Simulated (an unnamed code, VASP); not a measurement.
**Two plane-wave programs on TiO**

The input INCAR:

```
SYSTEM = TiO
ALGO = Normal ; EDIFF = 1E-6
ENCUT = 520 ; GGA = PS
ISIF = 2 ; ISMEAR = 0
LASPH = .TRUE. ; LCHARG = .FALSE.
LREAL = .FALSE. ; LWAVE = .FALSE.
NBANDS = 36 ; NELM = 80
PREC = Accurate ; SIGMA = 0.1
```

The input KPOINTS:

```
k-points
0
G
  8 8 10
  0 0 0
```

The input POSCAR:

```
TiO
1.0
    5.0121709893      0.0523797622      0.0287944179
   -2.4607232900      4.2346668584     -0.0618295344
    0.0165832697     -0.0315431924      2.8642621386
Ti O
3 3
Direct
    0.6635377588      0.3111317153      0.5058428754
    0.3348756339      0.6683510948      0.5366987483
   -0.0143966543      0.0030786006      0.0093185111
    0.6128793001      0.6081481273     -0.0092642114
    0.3968147406      0.0133831254      0.0238434568
   -0.0024095829      0.3907722582     -0.0258132639
```

Input for the unnamed code:

```yaml
crystal:
  lattice:
    - [5.0121709893, 0.0523797622, 0.0287944179]
    - [-2.46072329, 4.2346668584, -0.0618295344]
    - [0.0165832697, -0.0315431924, 2.8642621386]
  atoms:
    - { symbol: Ti, position: [0.6635377588, 0.3111317153, 0.5058428754] }
    - { symbol: Ti, position: [0.3348756339, 0.6683510948, 0.5366987483] }
    - { symbol: Ti, position: [-0.0143966543, 0.0030786006, 0.0093185111] }
    - { symbol: O, position: [0.6128793001, 0.6081481273, -0.0092642114] }
    - { symbol: O, position: [0.3968147406, 0.0133831254, 0.0238434568] }
    - { symbol: O, position: [-0.0024095829, 0.3907722582, -0.0258132639] }
basis:
  ecutwfc: 420
kpoints:
  mp_grid: { grid: [8, 8, 10] }
hamiltonian:
  xc: pbesol
scf:
  occupations: { method: gaussian, width: 0.1 }
output:
  forces: true
  stress: true
  eigenvalues: true
```

Change from the starting cell: all atoms moved at random (sigma 0.04 Å), cell strained at random (1 %).

Alike in both runs: task single point; functional PBEsol; k mesh 8 × 8 × 10; occupations gaussian, width 0.1 eV; no spin polarisation.

|  | VASP | unnamed code |
| --- | --- | --- |
| version | VASP 6.6.1 | unnamed code |
| potentials or method | VASP PAW PBE potentials, release 64 (Ti_sv, O), cutoff 520 eV | scalar-relativistic, plane waves, PAW |
| valence electrons in the cell | 54 | 54 |

|  | VASP | unnamed code | unnamed code less VASP |
| --- | --- | --- | --- |
| gap on the k mesh at the Fermi level (eV) | none | none | - |
| pressure (GPa) | 1.7 | 1.0 | -0.73 |
| traceless stress, the component that is largest in VASP (GPa) | 7.06 | 6.90 | -0.162 |
| rms of the force components (eV/Å) | 1.000 | 0.986 | -0.0134 |

VASP's potentials were made for PBE, not for PBEsol. Atom by atom the forces differ by 0.017 eV/Å (rms over components). A gap of «none» marks a metal or a gap that the smearing closes.

Time and hardware:

|  | unnamed code | VASP |
| --- | --- | --- |
| wall time | 117 s | not given |
| run on | 1 thread | 1 core |
| processor | Intel Xeon at 2.5 GHz (Skylake/Cascade Lake) | Intel Xeon 6975P-C |
| launch command | `dft run input.yaml --threads 1 --pin off --max-ram 2560MiB --backend cpu --events-out ev --progress --plain --runs-dir out` | `mpirun -np 1 vasp_std > vasp.out` |

Each run was timed once on a host shared with other jobs, which can slow it. A time includes anything else that the run computed. The unnamed code was a development build.
